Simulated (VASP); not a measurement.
Write the native input for VASP 6.6.1 that does the following.

| Property | Result |
| --- | --- |
| Task | single point |
| Functional | PBEsol |
| Potentials or basis | VASP PAW PBE potentials, release 64 (Cd_sv_GW, O) |
| Cutoff | 700 eV |
| k mesh | 8 × 8 × 8 |
| Occupations | fermi-dirac, width 0.01 eV |
| Spin | no spin polarisation |
| Dipole correction | no |
| Further INCAR settings | ALGO = Normal; EDIFF = 1e-06; NBANDS = 20 |

The structure of CdO lies in POSCAR:

```
CdO
1.0
    3.3226950000      0.0000000000      0.0000000000
    1.6613475000      2.8775382790      0.0000000000
    1.6613475000      0.9591794263      2.7129691070
Cd O
1 1
Direct
    0.0000000000      0.0000000000      0.0000000000
    0.5000000000      0.5000000000      0.5000000000
```

These files were run (other wordings do the same):

INCAR

```
SYSTEM = CdO
PREC = Accurate
ENCUT = 700
EDIFF = 1E-6
ISMEAR = -1
SIGMA = 0.01
LREAL = .False.
LASPH = .True.
NELM = 120
ALGO = Normal
ISIF = 2
LWAVE = .False.
LCHARG = .False.
GGA = PS
NBANDS = 20
GGA_COMPAT = .False.
```

KPOINTS

```
regular mesh
0
Gamma
  8 8 8
  0 0 0
```

Potentials or basis: VASP PAW PBE potentials, release 64 (Cd_sv_GW, O).

The run is started by

```sh
$ cat potpaw_PBE.64/Cd_sv_GW/POTCAR potpaw_PBE.64/O/POTCAR > POTCAR
$ mpirun -np 1 vasp_std > vasp.out
```

It gave:

```yaml
Pressure: -1.0 GPa
Band_gap_on_the_k_mesh: zero (bands 13 and 14 overlap by 0.52 eV)
```

Caveat: semilocal functionals underestimate gaps, and a narrow one can read as zero; the PAW data sets were made with another functional, which shifts forces and pressure a little.

It took 30 s on 1 thread of Intel(R) Xeon(R) Platinum 8375C CPU @ 2.90GHz (Ice Lake) (shared host), peak memory 0.19 GiB.
